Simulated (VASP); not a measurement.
# GaAs (Imm2) in VASP: single point with PBE

Aim: the single point of GaAs with PBE.

Program: VASP 6.6.1. These are calculated values, not measurements. Logs are shortened: lines on timing, memory, paths and dates and some standing lists are left out, and cuts for length are marked.

### Step 1. The cell of the first run

The typed cell holds 4 atoms: a = 4.058 Å, b = 5.739 Å, c = 4.065 Å, α = 90.00°, β = 90.00°, γ = 90.00°.

### Step 2. Single point, PBE

INCAR reads:

```
ALGO = Normal
EDIFF = 1E-6
ENCUT = 500
GGA = PE
GGA_COMPAT = False
ISIF = 2
ISMEAR = 0
LASPH = True
LCHARG = False
LREAL = False
LWAVE = False
NBANDS = 26
NELM = 120
PREC = Accurate
SIGMA = 0.01
```

KPOINTS reads:

```
k-points
0
Gamma
  4 2 4
```

POSCAR reads:

```
GaAs
1.0
    4.0580863753      0.0000000000      0.0000000000
    0.0000000000      5.7390007892      0.0000000000
    0.0000000000      0.0000000000      4.0654798948
Ga As
2 2
Direct
    0.0000000000      0.0000774667      0.0000000000
    0.5000000000      0.5000774667      0.5000000000
    0.0000000000      0.2499225333      0.5000000000
    0.5000000000      0.7499225333      0.0000000000
```

Potentials or basis: VASP PAW PBE potentials, release 64 (Ga_d, As).

On the command line:

```
> cat potpaw_PBE.64/Ga_d/POTCAR potpaw_PBE.64/As/POTCAR > POTCAR
> mpirun -np 1 vasp_std > vasp.out
```

OUTCAR:

```text
EDIFF = 1E-6
   ENCUT = 500
   GGA = PE
   ISIF = 2
   ISMEAR = 0
   LASPH = True
   LREAL = False
   NELM = 120
   PREC = Accurate

 ion  position               nearest neighbor table
   1  0.000  0.000  0.000-   4 2.49   4 2.49   3 2.49   3 2.49
   2  0.500  0.500  0.500-   3 2.49   3 2.49   4 2.49   4 2.49
   3  0.000  0.250  0.500-   2 2.49   2 2.49   1 2.49   1 2.49
   4  0.500  0.750  0.000-   1 2.49   1 2.49   2 2.49   2 2.49

  LATTYP: Found a simple orthorhombic cell.
 ALAT       =     4.0580863753
 B/A-ratio  =     1.0018219227
 C/A-ratio  =     1.4142135624

  Lattice vectors:

 A1 = (  -4.0580863753,   0.0000000000,   0.0000000000)
 A2 = (   0.0000000000,   0.0000000000,   4.0654798948)
 A3 = (   0.0000000000,   5.7390007892,   0.0000000000)

Analysis of symmetry for initial positions (statically):
=====================================================================
 Subroutine PRICEL returns following result:

  LATTYP: Found a body centered orthorhombic cell.
 ALAT       =     4.0580863753
 B/A-ratio  =     1.0018219227
 C/A-ratio  =     1.4142135624

  Lattice vectors:

 A1 = (   2.0290431877,   2.8695003946,   2.0327399474)
 A2 = (  -2.0290431877,   2.8695003946,  -2.0327399474)
 A3 = (  -2.0290431876,  -2.8695003946,   2.0327399474)

   2 primitive cells build up your supercell.

 Routine SETGRP: Setting up the symmetry group for a
 simple orthorhombic supercell.

 Subroutine GETGRP returns: Found  4 space group operations
 (whereof  4 operations were pure point group operations)
 out of a pool of  8 trial point group operations.

The static configuration has the point symmetry C_2v.

Analysis of symmetry for dynamics (positions and initial velocities):
=====================================================================
 Subroutine PRICEL returns following result:

  LATTYP: Found a body centered orthorhombic cell.
 ALAT       =     4.0580863753
 B/A-ratio  =     1.0018219227
 C/A-ratio  =     1.4142135624

  Lattice vectors:

 A1 = (   2.0290431877,   2.8695003946,   2.0327399474)
[... 96 lines left out ...]
   PREC   = accura    normal or accurate (medium, high low for compatibility)
   ISTART =      0    job   : 0-new  1-cont  2-samecut
   ICHARG =      2    charge: 1-file 2-atom 10-const
   ISPIN  =      1    spin polarized calculation?
   LNONCOLLINEAR =      F non collinear calculations
   LSORBIT =      F    spin-orbit coupling
   LASPH  =      T    aspherical Exc in radial PAW
   ENCUT  =  500.0 eV  36.75 Ry    6.06 a.u.   7.40 10.46  7.41*2*pi/ulx,y,z
   NELM   =    120;   NELMIN=  2; NELMDL= -5     # of ELM steps
   EDIFF  = 0.1E-05   stopping-criterion for ELM
   LREAL  =      F    real-space projection
   EDIFFG = 0.1E-04   stopping-criterion for IOM
   NSW    =      0    number of steps for IOM
   IBRION =     -1    ionic relax: 0-MD 1-quasi-New 2-CG
   NFREE  =      0    steps in history (QN), initial steepest desc. (CG)
   ISIF   =      2    stress and relaxation
   ISYM   =      2    0-nonsym 1-usesym 2-fastsym
   POTIM  = 0.5000    time-step for ionic-motion
   TEBEG  =    0.0;   TEEND  =   0.0 temperature during run
   PSTRESS=    0.0 pullay stress
   NELECT =      36.0000    total number of electrons
   NUPDOWN=      -1.0000    fix difference up-down
   EMIN   =  10.00;   EMAX   =-10.00  energy-range for DOS
   EFERMI =   0.00;   METHOD = LEGACY
   ISMEAR =     0;   SIGMA  =   0.01  broadening in eV -4-tet -1-fermi 0-gaus
   EFERMI_NEDOS =   21; number of points for ismear=-14 and -15
   IALGO  =     38    algorithm
   IMIX   =      4    mixing-type and parameters
     AMIX     =   0.40;   BMIX     =  1.00
     AMIX_MAG =   1.60;   BMIX_MAG =  1.00
  volume/ion in A,a.u.               =      23.67       159.74
  Fermi-wavevector in a.u.,A,eV,Ry     =   1.186003  2.241221 19.138004  1.406604
  Thomas-Fermi vector in A             =   2.322185
   LORBIT       =      0    0 simple, 1 ext, 2 COOP (PROOUT), +10 PAW based schemes
   GGA     = PE    functional components
   LHFCALC =     F    Hartree Fock is set to
   AEXX    =    0.0000 exact exchange contribution
   IVDW    =     0    specifies the selected vdW correction
   LEPSILON=     F    determine dielectric tensor
   LRPA    =     F    only Hartree local field effects (RPA)
 non-spin polarized calculation
 Gauss-broadening in eV      SIGMA  =   0.01
  energy-cutoff  :      500.00
  volume of cell :       94.68
 maximum number of plane-waves:      2432
 NGX is ok and might be reduce to    30

 number of electron      36.0000052 magnetization

 Free energy of the ion-electron system (eV)
  ---------------------------------------------------
  ext. energy  EPLUGINS =         0.00000000
  ---------------------------------------------------
  free energy    TOTEN  =       -16.40697691 eV

  energy without entropy =      -16.40697691  energy(sigma->0) =      -16.40697691

 E-fermi :   3.6358     XC(G=0):  -9.3694

 val. band max:        3.5272401327   @ k =   0.0000   0.0000   0.0000
 cond. band min:       3.6898368802   @ k =   0.0000   0.0000   0.0000
 fundamental gap:      0.1625967475
 Fermi energy:         3.6357699144

 k-point     1 :       0.0000    0.0000    0.0000
  band No.  band energies     occupation
      1     -11.3254      2.00000
      2     -11.2368      2.00000
      3     -11.2367      2.00000
      4     -11.2323      2.00000
      5     -11.1954      2.00000
      6     -11.1952      2.00000
[... 511 lines left out ...]
     25       9.5330      0.00000
     26       9.5330      0.00000

------------------------ aborting loop because EDIFF is reached ----------------------------------------

  FORCE on cell =-STRESS in cart. coord.  units (eV):
  Direction    XX          YY          ZZ          XY          YZ          ZX
  --------------------------------------------------------------------------------------
  -------------------------------------------------------------------------------------
  Total        0.3758846     -0.3307213      0.2591341      0.0000000      0.0000000      0.0000000
  in kB        6.3605650     -5.5963301      4.3849618      0.0000000      0.0000000      0.0000000
  external PRESSURE =       1.7163989 kB  Pullay stress =       0.0000000 kB

 VOLUME and BASIS-vectors are now :
 -----------------------------------------------------------------------------
  energy-cutoff  :      500.00
  volume of cell :       94.68
      direct lattice vectors                 reciprocal lattice vectors
     4.058086375  0.000000000  0.000000000     0.246421566  0.000000000  0.000000000
     0.000000000  5.739000789  0.000000000     0.000000000  0.174246360  0.000000000
     0.000000000  0.000000000  4.065479895     0.000000000  0.000000000  0.245973422

 POSITION                                       TOTAL-FORCE (eV/Angst)
 -----------------------------------------------------------------------------------
      0.00000      0.00044      0.00000        -0.000000      0.003627      0.000000
      2.02904      2.86994      2.03274        -0.000000      0.003627      0.000000
      0.00000      1.43431      2.03274         0.000000     -0.003627     -0.000000
      2.02904      4.30381      0.00000         0.000000     -0.003627     -0.000000
 -----------------------------------------------------------------------------------
    total drift:                                0.000000      0.000074      0.000001

  FREE ENERGIE OF THE ION-ELECTRON SYSTEM (eV)
  ---------------------------------------------------
  free  energy   TOTEN  =       -16.4069769120 eV

  energy  without entropy=      -16.4069769120  energy(sigma->0) =      -16.40697691
```

OSZICAR:

```text
N       E                     dE             d eps       ncg     rms          rms(c)
DAV:   1     0.233437225586E+03    0.23344E+03   -0.16760E+04   978   0.187E+03
DAV:   2     0.106657204504E+02   -0.22277E+03   -0.21516E+03  1032   0.421E+02
DAV:   3    -0.158710978769E+02   -0.26537E+02   -0.26292E+02  1156   0.117E+02
DAV:   4    -0.167106330496E+02   -0.83954E+00   -0.83725E+00  1072   0.215E+01
DAV:   5    -0.167279437285E+02   -0.17311E-01   -0.17303E-01  1176   0.298E+00    0.395E+00
DAV:   6    -0.164364807677E+02    0.29146E+00   -0.48697E-01  1338   0.947E+00    0.226E+00
DAV:   7    -0.164037035376E+02    0.32777E-01   -0.22558E-01  1060   0.247E+00    0.815E-01
DAV:   8    -0.164062865947E+02   -0.25831E-02   -0.36927E-02  1066   0.229E+00    0.148E-01
DAV:   9    -0.164066868767E+02   -0.40028E-03   -0.52052E-03  1156   0.113E+00    0.625E-02
DAV:  10    -0.164068188106E+02   -0.13193E-03   -0.63968E-04  1090   0.214E-01    0.325E-02
DAV:  11    -0.164069767490E+02   -0.15794E-03   -0.25629E-04  1182   0.769E-02    0.760E-03
DAV:  12    -0.164069769120E+02   -0.16307E-06   -0.69485E-06  1080   0.186E-02
   1 F= -.16406977E+02 E0= -.16406977E+02  d E =-.355483E-16
```

It took 24 s on 1 thread of Intel Xeon 8481C, shared host; peak memory 0.2 GiB.

What came out:

```yaml
Free_energy: -16.4070 eV
Pressure: 0.2 GPa
Largest_force: 0.004 eV/Å
Band_gap_on_the_k_mesh: 0.16 eV
```

Forces on the atoms (eV/Å):
```
Ga   0.000  0.004  0.000
Ga   0.000  0.004  0.000
As   0.000 -0.004  0.000
As   0.000 -0.004  0.000
```

Levels at points of the mesh, in eV from the valence-band top:
```tsv
k point	band 16	band 17	band 18	band 19	band 20	band 21
(0.00, 0.00, 0.00)	-0.01	-0.01	0.00	0.16	1.53	1.66
(0.50, 0.00, 0.00)	-3.17	-1.16	-1.16	2.59	2.59	5.47
(0.00, 0.50, 0.00)	-1.60	-1.58	-1.58	1.98	1.98	3.13
(0.50, 0.50, 0.00)	-1.09	-1.08	-1.08	0.85	0.85	4.59
(0.00, 0.00, 0.50)	-3.17	-1.15	-1.15	2.61	2.61	5.48
(0.50, 0.00, 0.50)	-2.53	-2.52	-2.52	1.54	1.54	1.66
(0.00, 0.50, 0.50)	-1.08	-1.08	-1.08	0.87	0.87	4.60
(0.50, 0.50, 0.50)	-3.33	-3.14	-3.14	4.40	4.40	4.69
```

Caveat: the k points lie up to 0.55 Å⁻¹ apart; semilocal functionals underestimate gaps, and a narrow one can read as zero.
